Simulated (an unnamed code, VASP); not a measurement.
# Two plane-wave programs on Zr

```
Zr
1.0
     3.23200    0.00000   -0.09696
    -1.61600    2.79899    0.04848
    -0.15441    0.00000    5.14700
Zr
2
Direct
  0.33333 0.66667 0.25000
  0.66667 0.33333 0.75000
```

Change from the starting cell: strain -0.0600 x Voigt [0, 0, 0, 0, 1, 0], atoms carried along.

Alike in both runs: task single point; functional PBE; k mesh 18 × 18 × 10; occupations gaussian, width 0.15 eV; no spin polarisation.

|  | VASP | unnamed code |
| --- | --- | --- |
| version | VASP 6.6.1 | unnamed code |
| potentials or method | VASP PAW PBE potentials, release 64 (Zr_sv) | scalar-relativistic, plane waves, PAW |
| plane-wave cutoff (eV) | 520 | 420 |
| valence electrons in the cell | 24 | 24 |

|  | VASP | unnamed code | unnamed code less VASP |
| --- | --- | --- | --- |
| gap on the k mesh at the Fermi level (eV) | none | none | - |
| pressure (GPa) | 0.5 | 0.5 | -0.02 |
| traceless stress, the component that is largest in VASP (GPa) | 1.55 | 1.54 | -0.009 |
| rms of the force components (eV/Å) | 0.008 | 0.008 | -0.0001 |

Atom by atom the forces differ by 0.000 eV/Å (rms over components). A gap of «none» marks a metal or a gap that the smearing closes.

Run times:

|  | VASP | unnamed code |
| --- | --- | --- |
| wall time | not given | 28 s |
| run on | 1 core | 1 thread |
| processor | virtual AMD Turin | Arm Neoverse V1 |
| launch command | `mpirun -np 1 vasp_std > vasp.out` | `dft run input.yaml --threads 1 --pin off --max-ram 2560MiB --backend cpu --events-out ev --progress --plain --runs-dir out` |

Each run was timed once on a host shared with other jobs, which can slow it. A time includes anything else that the run computed. The unnamed code was a development build.
